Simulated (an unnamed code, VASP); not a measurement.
# SnO2 in VASP and in the unnamed code

```xyz
6
Lattice="4.7529 0.0000 0.0000 0.0000 4.7529 0.0000 0.0000 0.0000 3.3408" Properties=species:S:1:pos:R:3 pbc="T T T"
Sn    2.3764    2.3764    1.6704
Sn    0.0000    0.0000    0.0000
O     1.3875    1.3878    0.0000
O     3.7639    0.9887    1.6704
O     0.9889    3.7642    1.6704
O     3.3654    3.3651    0.0000
```

Alike in both runs: task single point; functional PBE; k mesh 6 × 6 × 8; occupations gaussian, width 0.05 eV; no spin polarisation.

```csv
,VASP,unnamed code
version,VASP 6.6.1,unnamed code
potentials or method,"VASP PAW PBE potentials, release 64 (Sn_d, O)","scalar-relativistic, plane waves, PAW"
plane-wave cutoff (eV),520,520
valence electrons in the cell,52,52
```

|  | VASP | unnamed code | unnamed code less VASP |
| --- | --- | --- | --- |
| gap on the k mesh at the Fermi level (eV) | 0.37 | 0.39 | +0.014 |
| least direct gap on the mesh (eV) | 0.37 | 0.39 | +0.014 |
| pressure (GPa) | 0.6 | 0.1 | -0.50 |
| traceless stress, the component that is largest in VASP (GPa) | -8.04 | -7.94 | +0.101 |
| rms of the force components (eV/Å) | 0.974 | 0.961 | -0.0136 |

Atom by atom the forces differ by 0.014 eV/Å (rms over components).

Cost of the runs:

- unnamed code: 2.6 s of wall time on 2 threads of an AMD EPYC 9R45 (Zen 5), started by `dft run input.yaml --threads 2 --pin off --max-ram 4096MiB --backend cpu --events-out ev --progress --plain --runs-dir out`.

Each time is that of a single run on a shared host, so it is rough. A run may also have computed things that aren't shown. The unnamed code was a development build. These times show the scale of the cost.
